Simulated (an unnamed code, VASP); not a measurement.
# One calculation of In2SiH2, two programs

```
CELL_PARAMETERS angstrom
3.46933 0.00000 0.00000
0.00000 3.46933 0.00000
0.00000 0.00000 6.56060
ATOMIC_POSITIONS crystal
In 0.50000 0.50000 0.71906
In 0.50000 0.50000 0.28094
Si 0.00000 0.00000 0.00000
H 0.50000 0.00000 0.50000
H 0.00000 0.50000 0.50000
```

Change from the starting cell: species swapped into the BaP2Pd2 type (P4/mmm, No. 123).

Alike in both runs: functional PBE; k mesh 3 × 3 × 2; occupations gaussian, width 0.15 eV; no spin polarisation.

The unnamed code relaxed the structure, and its values are those at the end. VASP's run is a single point on that final structure, the one shown.

|  | VASP | unnamed code |
| --- | --- | --- |
| version | VASP 6.6.1 | unnamed code |
| potentials or method | VASP PAW PBE potentials, release 64 (In_d, Si, H), cutoff 500 eV | scalar-relativistic, plane waves, PAW |
| valence electrons in the cell | 32 | 32 |

|  | VASP | unnamed code | unnamed code less VASP |
| --- | --- | --- | --- |
| gap on the k mesh at the Fermi level (eV) | none | none | - |
| pressure (GPa) | 0.1 | 0.2 | +0.08 |
| rms of the force components (eV/Å) | 0.007 | 0.007 | -0.0002 |

A gap of «none» marks a metal or a gap that the smearing closes.

The k mesh is coarse, so the values compare programs but aren't converged.

How long it took:

- unnamed code: 13 s of wall time on 1 thread of an Arm Neoverse V1, started by `dft run input.yaml --threads 1 --pin off --max-ram 2560MiB --backend cpu --events-out ev --progress --plain --runs-dir out`.

Each time is that of a single run on a host shared with other jobs, which can slow it. The unnamed code's time covers its whole relaxation, of 12 steps. The unnamed code was a development build. These times show the scale of the cost.
